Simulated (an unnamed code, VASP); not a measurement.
Ga3Sb2As: VASP beside the unnamed code

```xyz
12
Lattice="4.2754 0.0000 0.0000 -2.1377 3.7026 0.0000 0.0000 0.0000 21.1352" Properties=species:S:1:pos:R:3 pbc="T T T"
Ga    0.0000    2.4684    7.1735
Ga    0.0000    2.4684   14.0958
Ga    0.0000    2.4684   21.0066
Ga    2.1377    1.2342    3.5281
Ga    2.1377    1.2342   10.4390
Ga    2.1377    1.2342   17.7411
Sb    0.0000    2.4684    2.5751
Sb    0.0000    2.4684   16.7815
Sb    2.1377    1.2342    6.2139
Sb    2.1377    1.2342   13.1427
As    0.0000    2.4684    9.6777
As    2.1377    1.2342   20.2453
```

Alike in both runs: task single point; functional PBE; k mesh 6 × 6 × 1; occupations gaussian, width 0.2 eV; no spin polarisation.

|  | VASP | unnamed code |
| --- | --- | --- |
| version | VASP 6.6.1 | unnamed code |
| potentials or method | VASP PAW PBE potentials, release 64 (Ga_d, Sb, As) | scalar-relativistic, plane waves, PAW |
| plane-wave cutoff (eV) | 520 | 420 |
| valence electrons in the cell | 108 | 168 |

```csv
,VASP,unnamed code,unnamed code less VASP
gap on the k mesh at the Fermi level (eV),0.21,0.20,-0.005
least direct gap on the mesh (eV),0.21,0.20,-0.005
pressure (GPa),0.2,0.1,-0.10
"traceless stress, the component that is largest in VASP (GPa)",-0.09,-0.10,-0.003
rms of the force components (eV/Å),0.027,0.027,-0.0001
```

Atom by atom the forces differ by 0.001 eV/Å (rms over components). The functional is the same, so the differences come from potentials, cutoffs and numerics. VASP's potentials hold 108 valence electrons a cell and the unnamed code's 168, so a difference there can come from the potentials and not from the codes.

Spin-orbit coupling is off throughout.

Cost of the runs:

|  | VASP | unnamed code |
| --- | --- | --- |
| wall time | not given | 7.9 s |
| run on | 1 core | 4 threads |
| processor | Intel Xeon Platinum 8259CL (Skylake/Cascade Lake) | AMD EPYC 7R43 (Zen 3) |
| launch command | `mpirun -np 1 vasp_std > vasp.out` | `dft run input.yaml --threads 4 --pin off --max-ram 8192MiB --backend cpu --events-out ev --progress --plain --runs-dir out` |

Each time is that of a single run on a shared host, so it is rough. A time includes anything else that the run computed. The unnamed code was a development build.
